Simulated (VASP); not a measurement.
Input of a VASP 6.6.1 run:

File INCAR:

```
  PREC = Accurate
  ENCUT = 600
  EDIFF = 1E-7
  ISMEAR = -1
  SIGMA = 0.05
  LREAL = False
  LASPH = True
  NELM = 120
  ALGO = Normal
  ISIF = 3
  LWAVE = False
  LCHARG = False
  GGA = PE
  IBRION = 2
  NSW = 80
  EDIFFG = -0.02
  GGA_COMPAT = False
  NELMIN = 4
```

Contents of KPOINTS:

```
Automatic mesh
0
Gamma
  10 10 10
```

The input POSCAR:

```
ZrC
1.0
    0.0000000000      2.3650000000      2.3650000000
    2.3650000000      0.0000000000      2.3650000000
    2.3650000000      2.3650000000      0.0000000000
Zr C
1 1
Direct
    0.5000000000      0.5000000000      0.5000000000
    0.0000000000      0.0000000000      0.0000000000
```

Potentials or basis: VASP PAW PBE potentials, release 64 (Zr_sv, C).

Command:

```sh
$ cat potpaw_PBE.64/Zr_sv/POTCAR potpaw_PBE.64/C/POTCAR > POTCAR
$ mpirun -np 1 vasp_std > vasp.out
```

Predict the band gap on the k mesh.

zero (bands 8 and 9 overlap by 1.26 eV).

What does it give for the relaxed cell?

a = 3.330 Å, b = 3.330 Å, c = 3.330 Å, α = 60.00°, β = 60.00°, γ = 60.00°.

Step by step:
| step | energy change (eV) | largest force (eV/Å) | pressure (GPa) | volume (Å³) |
| --- | --- | --- | --- | --- |
| 1 | 0.0000 | 0.0000 | -2.76 | 26.46 |
| 2 | 0.0046 | 0.0000 | 4.71 | 25.59 |
| 3 | -0.0029 | 0.0000 | -0.01 | 26.12 |

The PBE cell relaxation behind this (2 atoms in its input) needed 68 s of wall time on one MPI rank of Intel Xeon 8259CL. The host was shared, so the time is rough.
